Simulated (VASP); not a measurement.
# TiN (Fm-3m) in VASP: single point with LDA

Aim: the single point of TiN with LDA.

Everything below comes from runs of VASP 6.6.1. Logs are shortened: lines on timing, memory, paths and dates and some standing lists are left out, and cuts for length are marked.

## (1) The cell of the first run

It takes space group Fm-3m (No. 225, cubic). The conventional cell has a = 4.172 Å, b = 4.172 Å, c = 4.172 Å, α = 90.00°, β = 90.00°, γ = 90.00°. Ti (site symmetry m-3m) has 6 N at 2.09 Å within 2.8 Å. N (site symmetry m-3m) has 6 Ti at 2.09 Å within 2.8 Å.

## (2) Single point, LDA

Contents of INCAR:

```
  PREC = Accurate
  ENCUT = 600
  EDIFF = 1E-6
  ISMEAR = 0
  SIGMA = 0.1
  LREAL = False
  LASPH = True
  NELM = 120
  ALGO = Normal
  ISIF = 2
  LWAVE = False
  LCHARG = True
  GGA = CA
  LELF = True
  LVHAR = True
  NBANDS = 16
  GGA_COMPAT = False
```

Contents of KPOINTS:

```
Automatic mesh
0
Gamma
  18 18 18
```

Contents of POSCAR:

```
TiN
1.0
    0.0000000000      2.0858878492      2.0858878492
    2.0858878492      0.0000000000      2.0858878492
    2.0858878492      2.0858878492      0.0000000000
Ti N
1 1
Direct
    0.0000000000      0.0000000000      0.0000000000
    0.5000000000      0.5000000000      0.5000000000
```

Potentials or basis: VASP PAW LDA potentials, release 64 (Ti_sv, N).

The run is started by

```console
$ cat potpaw_LDA.64/Ti_sv/POTCAR potpaw_LDA.64/N/POTCAR > POTCAR
$ mpirun -np 1 vasp_std > vasp.out
```

OUTCAR:

```text
PREC = Accurate
   ENCUT = 600
   EDIFF = 1E-6
   ISMEAR = 0
   LREAL = False
   LASPH = True
   NELM = 120
   ISIF = 2
   GGA = CA

 ion  position               nearest neighbor table
   1  0.000  0.000  0.000-   2 2.09   2 2.09   2 2.09   2 2.09   2 2.09   2 2.09
   2  0.500  0.500  0.500-   1 2.09   1 2.09   1 2.09   1 2.09   1 2.09   1 2.09

  LATTYP: Found a face centered cubic cell.
 ALAT       =     4.1717756984

  Lattice vectors:

 A1 = (   0.0000000000,   2.0858878492,   2.0858878492)
 A2 = (   2.0858878492,   0.0000000000,   2.0858878492)
 A3 = (   2.0858878492,   2.0858878492,   0.0000000000)

Analysis of symmetry for initial positions (statically):
=====================================================================
 Subroutine PRICEL returns:
 Original cell was already a primitive cell.

 Routine SETGRP: Setting up the symmetry group for a
 face centered cubic supercell.

 Subroutine GETGRP returns: Found 48 space group operations
 (whereof 48 operations were pure point group operations)
 out of a pool of 48 trial point group operations.

The static configuration has the point symmetry O_h .

Analysis of symmetry for dynamics (positions and initial velocities):
=====================================================================
 Subroutine PRICEL returns:
 Original cell was already a primitive cell.

 Routine SETGRP: Setting up the symmetry group for a
 face centered cubic supercell.

 Subroutine GETGRP returns: Found 48 space group operations
 (whereof 48 operations were pure point group operations)
 out of a pool of 48 trial point group operations.

The dynamic configuration has the point symmetry O_h .

 Subroutine INISYM returns: Found 48 space group operations
 (whereof 48 operations are pure point group operations),
 and found     1 'primitive' translations

----------------------------------------------------------------------------------------

                                     Primitive cell

  volume of cell :      18.1511

  direct lattice vectors                    reciprocal lattice vectors
     0.000000000  2.085887849  2.085887849    -0.239706080  0.239706080  0.239706080
     2.085887849  0.000000000  2.085887849     0.239706080 -0.239706080  0.239706080
     2.085887849  2.085887849  0.000000000     0.239706080  0.239706080 -0.239706080

  length of vectors
     2.949890886  2.949890886  2.949890886     0.415183110  0.415183110  0.415183110

  position of ions in fractional coordinates (direct lattice)
     0.000000000  0.000000000  0.000000000
     0.500000000  0.500000000  0.500000000

  ion indices of the primitive-cell ions
   primitive index   ion index
                 1           1
                 2           2

----------------------------------------------------------------------------------------

 KPOINTS: Automatic mesh

Automatic generation of k-mesh.
 Grid dimensions read from file:
 generate k-points for:   18   18   18

 Generating k-lattice:

  Cartesian coordinates                     Fractional coordinates (reciprocal lattice)
    -0.013317004  0.013317004  0.013317004     0.055555556  0.000000000  0.000000000
     0.013317004 -0.013317004  0.013317004     0.000000000  0.055555556  0.000000000
     0.013317004  0.013317004 -0.013317004     0.000000000  0.000000000  0.055555556

  Length of vectors
     0.023065728  0.023065728  0.023065728

  Shift w.r.t. Gamma in fractional coordinates (k-lattice)
     0.000000000  0.000000000  0.000000000

 Subroutine IBZKPT returns following result:
 ===========================================

 Found    195 irreducible k-points:

 Following reciprocal coordinates:
            Coordinates               Weight
  0.000000  0.000000  0.000000      1.000000
  0.055556  0.000000  0.000000      8.000000
  0.111111  0.000000  0.000000      8.000000
  0.166667  0.000000  0.000000      8.000000
  0.222222  0.000000  0.000000      8.000000
  0.277778  0.000000  0.000000      8.000000
[... 16 lines left out ...]
 -0.277778  0.055556  0.000000     24.000000
 -0.222222  0.055556  0.000000     24.000000
 [... further k-points ...]
   k-points           NKPTS =    195   k-points in BZ     NKDIM =    195   number of bands    NBANDS=     16
   number of dos      NEDOS =    301   number of ions     NIONS =      2
   total plane-waves  NPLWV =  13824
   dimension x,y,z NGX =    24 NGY =   24 NGZ =   24
   dimension x,y,z NGXF=    48 NGYF=   48 NGZF=   48
   ions per type =               1   1
   NGX,Y,Z   is equivalent  to a cutoff of  13.53, 13.53, 13.53 a.u.
   NGXF,Y,Z  is equivalent  to a cutoff of  27.05, 27.05, 27.05 a.u.
 SYSTEM =  unknown system
   PREC   = accura    normal or accurate (medium, high low for compatibility)
   ISTART =      0    job   : 0-new  1-cont  2-samecut
   ICHARG =      2    charge: 1-file 2-atom 10-const
   ISPIN  =      1    spin polarized calculation?
   LNONCOLLINEAR =      F non collinear calculations
   LSORBIT =      F    spin-orbit coupling
   LASPH  =      T    aspherical Exc in radial PAW
   ENCUT  =  600.0 eV  44.10 Ry    6.64 a.u.   5.89  5.89  5.89*2*pi/ulx,y,z
   NELM   =    120;   NELMIN=  2; NELMDL= -5     # of ELM steps
   EDIFF  = 0.1E-05   stopping-criterion for ELM
   LREAL  =      F    real-space projection
   EDIFFG = 0.1E-04   stopping-criterion for IOM
   NSW    =      0    number of steps for IOM
   IBRION =     -1    ionic relax: 0-MD 1-quasi-New 2-CG
   NFREE  =      0    steps in history (QN), initial steepest desc. (CG)
   ISIF   =      2    stress and relaxation
   ISYM   =      2    0-nonsym 1-usesym 2-fastsym
   POTIM  = 0.5000    time-step for ionic-motion
   TEBEG  =    0.0;   TEEND  =   0.0 temperature during run
   PSTRESS=    0.0 pullay stress
   NELECT =      17.0000    total number of electrons
   NUPDOWN=      -1.0000    fix difference up-down
   EMIN   =  10.00;   EMAX   =-10.00  energy-range for DOS
   EFERMI =   0.00;   METHOD = LEGACY
   ISMEAR =     0;   SIGMA  =   0.10  broadening in eV -4-tet -1-fermi 0-gaus
   EFERMI_NEDOS =   21; number of points for ismear=-14 and -15
   IALGO  =     38    algorithm
   IMIX   =      4    mixing-type and parameters
     AMIX     =   0.40;   BMIX     =  1.00
     AMIX_MAG =   1.60;   BMIX_MAG =  1.00
  volume/ion in A,a.u.               =       9.08        61.24
  Fermi-wavevector in a.u.,A,eV,Ry     =   1.601733  3.026837 34.906418  2.565549
  Thomas-Fermi vector in A             =   2.698665
   LORBIT       =      0    0 simple, 1 ext, 2 COOP (PROOUT), +10 PAW based schemes
   GGA     = CA    functional components
   LHFCALC =     F    Hartree Fock is set to
   AEXX    =    0.0000 exact exchange contribution
   IVDW    =     0    specifies the selected vdW correction
   LEPSILON=     F    determine dielectric tensor
   LRPA    =     F    only Hartree local field effects (RPA)
 non-spin polarized calculation
 Gauss-broadening in eV      SIGMA  =   0.10
  energy-cutoff  :      600.00
  volume of cell :       18.15
 maximum number of plane-waves:       620
   NGX = 11   NGY = 11   NGZ = 11

 number of electron      16.9999996 magnetization

 Free energy of the ion-electron system (eV)
  ---------------------------------------------------
  ext. energy  EPLUGINS =         0.00000000
  ---------------------------------------------------
  free energy    TOTEN  =       -21.67364307 eV

  energy without entropy =      -21.66979330  energy(sigma->0) =      -21.67171819

 E-fermi :  11.8595     XC(G=0): -13.6469

 val. band max:       11.8242337686   @ k =   0.5000   0.2222   0.0000
 cond. band min:      11.8667002078   @ k =   0.1111   0.0556   0.0000
 fundamental gap:      0.0424664393
 Fermi energy:        11.8594970873

 k-point     1 :       0.0000    0.0000    0.0000
  band No.  band energies     occupation
      1     -45.2075      2.00000
      2     -21.5230      2.00000
      3     -21.5230      2.00000
      4     -21.5230      2.00000
      5      -5.2663      2.00000
      6       9.8057      2.00000
[... 8 lines left out ...]
     15      25.1971      0.00000
     16      32.3462      0.00000

 k-point     2 :       0.0556    0.0000    0.0000
  band No.  band energies     occupation
      1     -45.2036      2.00000
      2     -21.5487      2.00000
      3     -21.5251      2.00000
      4     -21.5251      2.00000
      5      -5.1992      2.00000
      6       9.4173      2.00000
[... 8 lines left out ...]
     15      25.2678      0.00000
     16      32.2393      0.00000

 k-point     3 :       0.1111    0.0000    0.0000
  band No.  band energies     occupation
      1     -45.1926      2.00000
      2     -21.6221      2.00000
      3     -21.5309      2.00000
      4     -21.5309      2.00000
      5      -5.0032      2.00000
      6       8.6033      2.00000
[... 8 lines left out ...]
     15      25.4050      0.00000
     16      31.9544      0.00000

 k-point     4 :       0.1667    0.0000    0.0000
  band No.  band energies     occupation
      1     -45.1756      2.00000
      2     -21.7330      2.00000
      3     -21.5399      2.00000
      4     -21.5399      2.00000
      5      -4.6937      2.00000
      6       7.6462      2.00000
[... 8 lines left out ...]
     15      25.4374      0.00000
     16      31.3640      0.00000
[... 324 lines left out ...]
 k-point    22 :      -0.3333    0.0556    0.0000
  band No.  band energies     occupation
      1     -45.1029      2.00000
      2     -22.1654      2.00000
      3     -21.6031      2.00000
      4     -21.5694      2.00000
      5      -3.2158      2.00000
      6       4.6021      2.00000
[... 8 lines left out ...]
     15      25.4254      0.00000
     16      27.8137      0.00000

 k-point    23 :      -0.2778    0.0556    0.0000
  band No.  band energies     occupation
      1     -45.1227      2.00000
      2     -22.0476      2.00000
      3     -21.5941      2.00000
      4     -21.5567      2.00000
      5      -3.6625      2.00000
      6       5.3720      2.00000
[... 8 lines left out ...]
     15      25.1998      0.00000
     16      28.6269      0.00000

 k-point    24 :      -0.2222    0.0556    0.0000
  band No.  band energies     occupation
      1     -45.1447      2.00000
      2     -21.9144      2.00000
      3     -21.5819      2.00000
      4     -21.5444      2.00000
      5      -4.1142      2.00000
      6       6.2449      2.00000
[... 8 lines left out ...]
     15      25.2545      0.00000
     16      29.5013      0.00000

 [... further k-points ...]

------------------------ aborting loop because EDIFF is reached ----------------------------------------

  FORCE on cell =-STRESS in cart. coord.  units (eV):
  Direction    XX          YY          ZZ          XY          YZ          ZX
  --------------------------------------------------------------------------------------
  -------------------------------------------------------------------------------------
  Total        0.1087582      0.1087582      0.1087582      0.0000000      0.0000000     -0.0000000
  in kB        9.5999712      9.5999712      9.5999712      0.0000000      0.0000000     -0.0000000
  external PRESSURE =       9.5999712 kB  Pullay stress =       0.0000000 kB

 VOLUME and BASIS-vectors are now :
 -----------------------------------------------------------------------------
  energy-cutoff  :      600.00
  volume of cell :       18.15
      direct lattice vectors                 reciprocal lattice vectors
     0.000000000  2.085887849  2.085887849    -0.239706080  0.239706080  0.239706080
     2.085887849  0.000000000  2.085887849     0.239706080 -0.239706080  0.239706080
     2.085887849  2.085887849  0.000000000     0.239706080  0.239706080 -0.239706080

 POSITION                                       TOTAL-FORCE (eV/Angst)
 -----------------------------------------------------------------------------------
      0.00000      0.00000      0.00000         0.000000      0.000000      0.000000
      2.08589      2.08589      2.08589         0.000000      0.000000      0.000000
 -----------------------------------------------------------------------------------
    total drift:                                0.000000     -0.000000     -0.000000

  FREE ENERGIE OF THE ION-ELECTRON SYSTEM (eV)
  ---------------------------------------------------
  free  energy   TOTEN  =       -21.6736430743 eV

  energy  without entropy=      -21.6697932999  energy(sigma->0) =      -21.67171819
```

Run time: 42 s. Hardware: 1 thread of Intel Xeon 8481C, shared host; peak memory 0.18 GiB.

What came out:

| Item | Value |
| --- | --- |
| Free energy | -21.6736 eV |
| Pressure | 1.0 GPa |
| Band gap on the k mesh | zero (an odd number of electrons rules out a gap without spin polarisation) |

Levels at points of the mesh, in eV from the Fermi level:
```csv
k point,band 7,band 8,band 9,band 10,band 11,band 12
"(0.00, 0.00, 0.00)",-2.05,-2.05,-0.68,-0.68,-0.68,0.61
"(0.50, 0.00, 0.00)",-5.73,-5.73,1.83,1.83,2.57,6.16
"(0.50, 0.50, 0.00)",-3.32,-3.24,-3.24,1.77,2.60,2.60
```

Caveat: an odd number of electrons without spin polarisation forces a metal; a magnetic or distorted state may lie lower.

The gap in the log of VASP goes by the Fermi energy; the results here count the filled bands.